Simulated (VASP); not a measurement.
Input of a VASP 6.6.1 run:

INCAR

```
  PREC = Accurate
  ENCUT = 500
  EDIFF = 1E-7
  ISMEAR = 0
  SIGMA = 0.2
  LREAL = False
  LASPH = True
  NELM = 120
  ALGO = Normal
  ISIF = 3
  LWAVE = False
  LCHARG = False
  GGA = PE
  IBRION = 2
  NSW = 36
  EDIFFG = -0.08
  GGA_COMPAT = False
  NELMIN = 4
```

KPOINTS

```
regular mesh
0
Gamma
  4 4 3
```

The input POSCAR:

```
Na2Hf2Cd
1.0
    4.9902009200      0.0000000000      0.0000000000
   -2.4951004600      4.3216407600      0.0000000000
    0.0000000000      0.0000000000      5.8537214200
Na Hf Cd
2 2 1
Direct
    0.0000000000      0.0000000000      0.5000000000
    0.0000000000      0.0000000000      0.0000000000
    0.6666666700      0.3333333300      0.2359766100
    0.6666666700      0.3333333300      0.7640233900
    0.3333333300      0.6666666700      0.5000000000
```

Potentials or basis: VASP PAW PBE potentials, release 64 (Na_pv, Hf_pv, Cd).

The run is started by

```sh
$ cat potpaw_PBE.64/Na_pv/POTCAR potpaw_PBE.64/Hf_pv/POTCAR potpaw_PBE.64/Cd/POTCAR > POTCAR
$ mpirun -np 1 vasp_std > vasp.out
```

Q: What does it give for the relaxed cell?

A: a = 5.189 Å, b = 5.189 Å, c = 5.700 Å, α = 90.00°, β = 90.00°, γ = 120.00°.

Q: Estimate the relaxed volume.

A: 26.59 Å³/atom.

Q: Estimate the space group after relaxing (to 0.1 Å).

A: P-6m2 (No. 187).

Stress tensor (GPa, compression positive):
```
0.11 0.00 0.00
0.00 0.11 0.00
0.00 0.00 0.22
```

Caveat: the k points lie up to 0.37 Å⁻¹ apart in the final cell, too coarse for converged energies and pressures of a metal.

Run time: the PBE cell relaxation behind this (5 atoms in its input) needed 2 min of wall time on one MPI rank of Intel Xeon 8481C. The host was shared, so the time is rough.
